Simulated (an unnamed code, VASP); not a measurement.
AgPdCl3 in VASP and in the unnamed code

File INCAR:

```
SYSTEM = AgPdCl3
  ALGO = Normal
  EDIFF = 1E-7
  EDIFFG = -0.04
  ENCUT = 630
  GGA = PE
  GGA_COMPAT = .FALSE.
  IBRION = 2
  ISIF = 3
  ISMEAR = 0
  LASPH = .TRUE.
  LCHARG = .FALSE.
  LREAL = .FALSE.
  LWAVE = .FALSE.
  NELM = 120
  NELMIN = 4
  NSW = 90
  PREC = Accurate
  SIGMA = 0.1
```

KPOINTS

```
k-points
0
G
  3 3 4
  0 0 0
```

POSCAR

```
AgPdCl3
1.0
    6.7406696740      0.0000000000      0.0000000000
   -3.3703348370      5.8375911762      0.0000000000
    0.0000000000      0.0000000000      5.7589025101
Ag Pd Cl
2 2 6
Direct
    0.0000000000      0.0000000000      0.5000000000
    0.0000000000      0.0000000000      0.0000000000
    0.3333333333      0.6666666667      0.7500000000
    0.6666666667      0.3333333333      0.2500000000
    0.1460000000      0.2919999999      0.2500000000
    0.8540000000      0.1460000000      0.7500000000
    0.8540000000      0.7080000001      0.7500000000
    0.1460000000      0.8540000000      0.2500000000
    0.7080000001      0.8540000000      0.2500000000
    0.2919999999      0.1460000000      0.7500000000
```

Input for the unnamed code:

```yaml
crystal:
  lattice:
    - [6.740669674, 0.0, 0.0]
    - [-3.370334837, 5.8375911762, 0.0]
    - [0.0, 0.0, 5.7589025101]
  atoms:
    - { symbol: Ag, position: [0.0, 0.0, 0.5] }
    - { symbol: Ag, position: [0.0, 0.0, 0.0] }
    - { symbol: Pd, position: [0.3333333333, 0.6666666667, 0.75] }
    - { symbol: Pd, position: [0.6666666667, 0.3333333333, 0.25] }
    - { symbol: Cl, position: [0.146, 0.2919999999, 0.25] }
    - { symbol: Cl, position: [0.854, 0.146, 0.75] }
    - { symbol: Cl, position: [0.854, 0.7080000001, 0.75] }
    - { symbol: Cl, position: [0.146, 0.854, 0.25] }
    - { symbol: Cl, position: [0.7080000001, 0.854, 0.25] }
    - { symbol: Cl, position: [0.2919999999, 0.146, 0.75] }
basis:
  ecutwfc: 420
kpoints:
  mp_grid: { grid: [3, 3, 4] }
hamiltonian:
  xc: pbe
scf:
  occupations: { method: gaussian, width: 0.1 }
  lower_state_search: "off"
output:
  forces: true
  stress: true
  eigenvalues: true
relax:
  adjacent_minimum: "off"
  f_tol: 0.04
  max_steps: 70
  cell: { stress_tol: 0.4 }
```

Alike in both runs: task relaxation of cell and atoms; functional PBE; k mesh 3 × 3 × 4; occupations gaussian, width 0.1 eV; no spin polarisation.

|  | VASP | unnamed code |
| --- | --- | --- |
| version | VASP 6.6.1 | unnamed code |
| potentials or method | VASP PAW PBE potentials, release 64 (Ag_sv_GW, Pd_sv_GW, Cl) | scalar-relativistic, plane waves, PAW |
| plane-wave cutoff (eV) | 630 | 420 |
| valence electrons in the cell | 116 | 116 |

|  | VASP | unnamed code | unnamed code less VASP |
| --- | --- | --- | --- |
| gap on the k mesh at the Fermi level, each at its own relaxed structure (eV) | none | none | - |
| relaxed volume (Å³/atom) | 23.51 | 23.90 | +0.394 |
| relaxed length of the cell vector where the two differ most in proportion (Å) | 6.176 | 6.601 | +0.4247 |

A gap of «none» marks a metal or a gap that the smearing closes.

Time and hardware:

|  | VASP | unnamed code |
| --- | --- | --- |
| wall time | not given | 137 s |
| run on | 1 core | 1 thread |
| processor | AMD EPYC 9R45 (Zen 5) | Arm Neoverse V1 |
| launch command | `mpirun -np 1 vasp_std > vasp.out` | `dft run input.yaml --threads 1 --pin off --max-ram 2560MiB --backend cpu --events-out ev --progress --plain --runs-dir out` |

Each time is that of a single run on a shared host, so it is rough. The unnamed code's time covers its whole relaxation, of 11 steps. The unnamed code was a development build. These times show the scale of the cost.
